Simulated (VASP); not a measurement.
A run of VASP 6.6.1 is set up as follows.

File INCAR:

```
ALGO     = Normal         # electronic algorithm
DIPOL    = 0.5 0.5 0.500
EDIFF    = 1E-6           # SCF threshold, eV
ENCUT    = 400            # plane-wave cutoff, eV
GGA      = CA             # functional
GGA_COMPAT= F            
IDIPOL   = 3            
ISIF     = 2              # what is computed and relaxed
ISMEAR   = 0              # smearing method
LASPH    = T              # aspherical terms in the spheres
LCHARG   = F              # write CHGCAR
LDIPOL   = T            
LREAL    = F              # projectors in reciprocal space
LWAVE    = F              # write WAVECAR
NBANDS   = 16             # bands
NELM     = 120            # most SCF steps
NELMDL   = -8           
PREC     = Accurate       # precision mode
SIGMA    = 0.02           # smearing width, eV
```

File KPOINTS:

```
k-points
0
Gamma
  9 9 1
```

The input POSCAR:

```
InP
1.0
    4.2120000000      0.0000000000      0.0000000000
   -2.1060000000      3.6476990007      0.0000000000
    0.0000000000      0.0000000000     28.0000000000
In P
1 1
Direct
    0.3333333333      0.6666666667      0.5051071429
    0.6666666667      0.3333333333      0.4948928571
```

Potentials or basis: VASP PAW LDA potentials, release 64 (In_d, P).

Launch:

```bash
$ cat potpaw_LDA.64/In_d/POTCAR potpaw_LDA.64/P/POTCAR > POTCAR
$ mpirun -np 1 vasp_std > vasp.out
```

**Question.** Predict the band gap on the k mesh.

**Answer.** 0.59 eV (least direct gap 1.06 eV).

**Question.** Estimate the largest force.

**Answer.** 0.071 eV/Å.

Forces in eV/Å, atoms in the order of the input:
```
In   0.000  0.000  0.071
P    0.000  0.000 -0.071
```

Caveat: semilocal functionals underestimate gaps, and a narrow one can read as zero; spin-orbit coupling is left out, which moves the levels of the heavy elements.

Cost: the LDA single point behind this (2 atoms in its input) took 1.9 min (wall time) on one MPI rank of Intel Xeon 8481C. The host was shared with other jobs.
